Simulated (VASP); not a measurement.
A run of VASP 6.6.1 is set up as follows.

File INCAR:

```
SYSTEM = MgO
PREC = Accurate
ENCUT = 600
EDIFF = 1E-6
ISMEAR = 0
SIGMA = 0.01
LREAL = .False.
LASPH = .True.
NELM = 200
ALGO = Normal
ISIF = 2
LWAVE = .False.
LCHARG = .False.
MAGMOM = 0 0 0 0 0 0
LORBIT = 11
LSORBIT = .True.
GGA_COMPAT = .False.
LORBMOM = .True.
GGA = PE
NBANDS = 20
```

File KPOINTS:

```
regular mesh
0
Gamma
  9 9 9
  0 0 0
```

POSCAR

```
MgO
1.0
    0.0000000000      2.0970010000      2.0970010000
    2.0970010000      0.0000000000      2.0970010000
    2.0970010000      2.0970010000      0.0000000000
Mg O
1 1
Direct
    0.0000000000      0.0000000000      0.0000000000
    0.5000000000      0.5000000000      0.5000000000
```

Potentials or basis: VASP PAW PBE potentials, release 64 (Mg, O).

Command:

```sh
$ cat potpaw_PBE.64/Mg/POTCAR potpaw_PBE.64/O/POTCAR > POTCAR
$ mpirun -np 1 vasp_ncl > vasp.out
```

(1) What does it give for the pressure?

(2) What does it give for the net moment?

Results:

(1) 5.8 GPa.

(2) 0.00 μB per cell.

Caveat: the cell stands under pressure.

Run time: the PBE single point with spin-orbit coupling behind this (2 atoms in its input) took 27 s on one MPI rank of Intel Xeon 8481C. The host was shared with other jobs, which can slow a run.
